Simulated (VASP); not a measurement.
Set up this calculation in VASP 6.6.1, as the native input.

```yaml
Task: relaxation of cell and atoms
Functional: PBE
Potentials_or_basis: VASP PAW PBE potentials, release 64 (Ga_d, Mo_sv, Ru_pv)
Cutoff: 500 eV
k_mesh: 4 × 4 × 4
Occupations: gaussian, width 0.1 eV
Spin: no spin polarisation
Dipole_correction: no
Further_INCAR_settings: ALGO = Normal; EDIFF = 1e-07; IBRION = 2; EDIFFG = -0.04; NSW = 90; ISIF = 3
```

The structure of Ga3MoRu lies in POSCAR:

```
Ga3MoRu
1.0
    4.1655494000      0.0000000000      0.0000000000
    0.0000000000      4.1655494000      0.0000000000
    0.0000000000      0.0000000000      4.1655494000
Ga Mo Ru
3 1 1
Direct
    0.5000000000      0.5000000000      0.0000000000
    0.0000000000      0.5000000000      0.5000000000
    0.5000000000      0.0000000000      0.5000000000
    0.5000000000      0.5000000000      0.5000000000
    0.0000000000      0.0000000000      0.0000000000
```

The cell was generated, and may not be a known phase.

These files were run (other wordings do the same):

INCAR

```
SYSTEM = Ga3MoRu
  PREC = Accurate
  ENCUT = 500
  EDIFF = 1E-7
  ISMEAR = 0
  SIGMA = 0.1
  LREAL = .False.
  LASPH = .True.
  NELM = 120
  ALGO = Normal
  ISIF = 3
  LWAVE = .False.
  LCHARG = .False.
  GGA = PE
  IBRION = 2
  NSW = 90
  EDIFFG = -0.04
  GGA_COMPAT = .False.
  NELMIN = 4
```

KPOINTS

```
Automatic mesh
0
Gamma
  4 4 4
  0 0 0
```

Potentials or basis: VASP PAW PBE potentials, release 64 (Ga_d, Mo_sv, Ru_pv).

Run with:

```console
$ cat potpaw_PBE.64/Ga_d/POTCAR potpaw_PBE.64/Mo_sv/POTCAR potpaw_PBE.64/Ru_pv/POTCAR > POTCAR
$ mpirun -np 1 vasp_std > vasp.out
```

It gave:

The relaxed volume is 21.37 Å³/atom, the relaxed cell is a = 4.745 Å, b = 4.745 Å, c = 4.745 Å, α = 90.00°, β = 90.00°, γ = 90.00° and the space group after relaxing (to 0.1 Å) is Pm-3m (No. 221). The energy gained by relaxing is 1063.5 meV/atom and the ionic steps are 5. The pressure after relaxing is 0.1 GPa. The band gap on the k mesh is zero (an odd number of electrons rules out a gap without spin polarisation).

Caveat: the k points lie up to 0.33 Å⁻¹ apart in the final cell, too coarse for converged energies and pressures of a metal; the volume moved by over 15 % at a fixed basis, so the end points are rough.

It took 3.4 min on 1 thread of Intel Xeon 8481C, on a shared host, peak memory 0.18 GiB.
